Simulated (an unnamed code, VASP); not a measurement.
# Si3Mo5 in VASP and in the unnamed code

File POSCAR:

```
Si3Mo5
1.0
    7.3199732250      0.0000000000      0.0000000000
   -3.6599866125      6.3392827679      0.0000000000
    0.0000000000      0.0000000000      5.0677100000
Si Mo
6 10
Direct
    0.3928635000      0.3928635000      0.7500000000
    0.6071365000      0.0000000000      0.7500000000
    0.0000000000      0.6071365000      0.7500000000
    0.6071365000      0.6071365000      0.2500000000
    0.3928635000      0.0000000000      0.2500000000
    0.0000000000      0.3928635000      0.2500000000
    0.6666666667      0.3333333333      0.0000000000
    0.3333333333      0.6666666667      0.0000000000
    0.3333333333      0.6666666667      0.5000000000
    0.6666666667      0.3333333333      0.5000000000
    0.7601955000      0.7601955000      0.7500000000
    0.2398045000      0.0000000000      0.7500000000
    0.0000000000      0.2398045000      0.7500000000
    0.2398045000      0.2398045000      0.2500000000
    0.7601955000      0.0000000000      0.2500000000
    0.0000000000      0.7601955000      0.2500000000
```

The input INCAR.step1:

```
SYSTEM = Si3Mo5
PREC     = Accurate       ! precision mode
ENCUT    = 520            ! plane-wave cutoff, eV
ISMEAR   = -1             ! smearing method
SIGMA    = 0.05           ! smearing width, eV
LREAL    = Auto         
LASPH    = .TRUE.         ! aspherical terms in the spheres
NELM     = 100            ! most SCF steps
NBANDS   = 96             ! bands
GGA      = PE             ! functional
ALGO     = Normal         ! electronic algorithm
EDIFF    = 1E-4           ! SCF threshold, eV
LWAVE    = .TRUE.         ! write WAVECAR
LCHARG   = .FALSE.        ! write CHGCAR
```

The input INCAR.step2:

```
SYSTEM = Si3Mo5
PREC     = Accurate       ! precision mode
ENCUT    = 520            ! plane-wave cutoff, eV
EDIFF    = 1E-8           ! SCF threshold, eV
ISMEAR   = -1             ! smearing method
SIGMA    = 0.05           ! smearing width, eV
LREAL    = Auto         
LASPH    = .TRUE.         ! aspherical terms in the spheres
NELM     = 100            ! most SCF steps
ALGO     = Normal         ! electronic algorithm
ISIF     = 2              ! what is computed and relaxed
LWAVE    = .FALSE.        ! write WAVECAR
LCHARG   = .FALSE.        ! write CHGCAR
METAGGA  = R2SCAN         ! meta-GGA
LMIXTAU  = .TRUE.       
LEFG     = .TRUE.       
NBANDS   = 96             ! bands
ISTART   = 1
```

The input KPOINTS:

```
regular mesh
0
G
  5 5 7
  0 0 0
```

Input for the unnamed code:

```yaml
crystal:
  lattice:
    - [7.319973225, 0.0, 0.0]
    - [-3.6599866125, 6.3392827679, 0.0]
    - [0.0, 0.0, 5.06771]
  atoms:
    - { symbol: Si, position: [0.3928635, 0.3928635, 0.75] }
    - { symbol: Si, position: [0.6071365, 0.0, 0.75] }
    - { symbol: Si, position: [0.0, 0.6071365, 0.75] }
    - { symbol: Si, position: [0.6071365, 0.6071365, 0.25] }
    - { symbol: Si, position: [0.3928635, 0.0, 0.25] }
    - { symbol: Si, position: [0.0, 0.3928635, 0.25] }
    - { symbol: Mo, position: [0.6666666667, 0.3333333333, 0.0] }
    - { symbol: Mo, position: [0.3333333333, 0.6666666667, 0.0] }
    - { symbol: Mo, position: [0.3333333333, 0.6666666667, 0.5] }
    - { symbol: Mo, position: [0.6666666667, 0.3333333333, 0.5] }
    - { symbol: Mo, position: [0.7601955, 0.7601955, 0.75] }
    - { symbol: Mo, position: [0.2398045, 0.0, 0.75] }
    - { symbol: Mo, position: [0.0, 0.2398045, 0.75] }
    - { symbol: Mo, position: [0.2398045, 0.2398045, 0.25] }
    - { symbol: Mo, position: [0.7601955, 0.0, 0.25] }
    - { symbol: Mo, position: [0.0, 0.7601955, 0.25] }
kpoints:
  mp_grid: { grid: [5, 5, 7] }
scf:
  occupations: { method: fermi_dirac, width: 0.05 }
hamiltonian:
  xc: r2scan
  pseudopotentials: { kind: paw }
output:
  forces: true
  stress: true
  populations: true
  efg: { quadrupole_moments_barn: { Mo: -0.022 }, contact_densities: true }
```

Alike in both runs: task electric field gradients; functional r2SCAN; k mesh 5 × 5 × 7; occupations fermi-dirac, width 0.05 eV; no spin polarisation.

|  | VASP | unnamed code |
| --- | --- | --- |
| version | VASP 6.6.1 | unnamed code |
| potentials or method | VASP PAW PBE potentials, release 64 (Si, Mo_sv) | plane-wave PAW, scalar-relativistic |
| plane-wave cutoff (eV) | 520 | 500 |
| valence electrons in the cell | 164 | 164 |

|  | VASP | unnamed code | unnamed code less VASP |
| --- | --- | --- | --- |
| pressure (GPa) | -4.3 | -4.9 | -0.60 |
| traceless stress, the component that is largest in VASP (GPa) | 0.32 | 0.23 | -0.093 |
| rms of the force components (eV/Å) | 0.050 | 0.051 | +0.0010 |
| size of Vzz on the site where it differs most (V/Å²) | 63.5 | 55.6 | -7.93 |

VASP's potentials were made for PBE, not for r2SCAN. Atom by atom the forces differ by 0.003 eV/Å (rms over components).

Run times:

- unnamed code: 74 s of wall time on 1 thread of an Arm Neoverse V2, started by `dft run input.yaml --threads 1 --pin off --max-ram 2560MiB --backend cpu --events-out ev --progress --plain --runs-dir out`.

Each time is that of a single run on a shared host, so it is rough. A run may also have computed things that aren't shown. The unnamed code was a development build.
